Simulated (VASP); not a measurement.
A run of VASP 6.6.1:

INCAR

```
ALGO     = Normal         # electronic algorithm
EDIFF    = 1E-6           # SCF threshold, eV
ENCUT    = 500            # plane-wave cutoff, eV
GGA      = PE             # functional
GGA_COMPAT= F            
ISIF     = 2              # what is computed and relaxed
ISMEAR   = 0              # smearing method
LASPH    = T              # aspherical terms in the spheres
LCHARG   = T              # write CHGCAR
LELF     = T              # ELF
LREAL    = F              # projectors in reciprocal space
LVHAR    = T            
LWAVE    = F              # write WAVECAR
NBANDS   = 70             # bands
NELM     = 120            # most SCF steps
PREC     = Accurate       # precision mode
SIGMA    = 0.2            # smearing width, eV
```

File KPOINTS:

```
k-points
0
Gamma
  3 3 3
```

File POSCAR:

```
AlMoW3
1.0
    3.5825901428      2.0684093833      4.7786448977
   -3.5825901428      2.0684093833      4.7786448977
    0.0000000000     -4.1368187666      4.7786448977
Al Mo W
2 2 6
Direct
    0.1858541869      0.1858541869      0.1858541869
    0.8141458131      0.8141458131      0.8141458131
    0.5000000000      0.5000000000      0.5000000000
    0.0000000000      0.0000000000      0.0000000000
    0.2332435711      0.6010399250      0.2332435711
    0.2332435711      0.2332435711      0.6010399250
    0.6010399250      0.2332435711      0.2332435711
    0.7667564289      0.3989600750      0.7667564289
    0.3989600750      0.7667564289      0.7667564289
    0.7667564289      0.7667564289      0.3989600750
```

Potentials or basis: VASP PAW PBE potentials, release 64 (Al, Mo_sv, W_sv).

Run with:

```console
$ cat potpaw_PBE.64/Al/POTCAR potpaw_PBE.64/Mo_sv/POTCAR potpaw_PBE.64/W_sv/POTCAR > POTCAR
$ mpirun -np 1 vasp_std > vasp.out
```

Hardware: 1 thread of Intel(R) Xeon(R) Processor (Emerald Rapids) (shared host).

Problem. How long does it take, and how much memory?

Solution. It took 3 min on 1 thread of Intel(R) Xeon(R) Processor (Emerald Rapids), on a shared host, peak memory 0.35 GiB. Counts: scf iterations 16, k points 6.
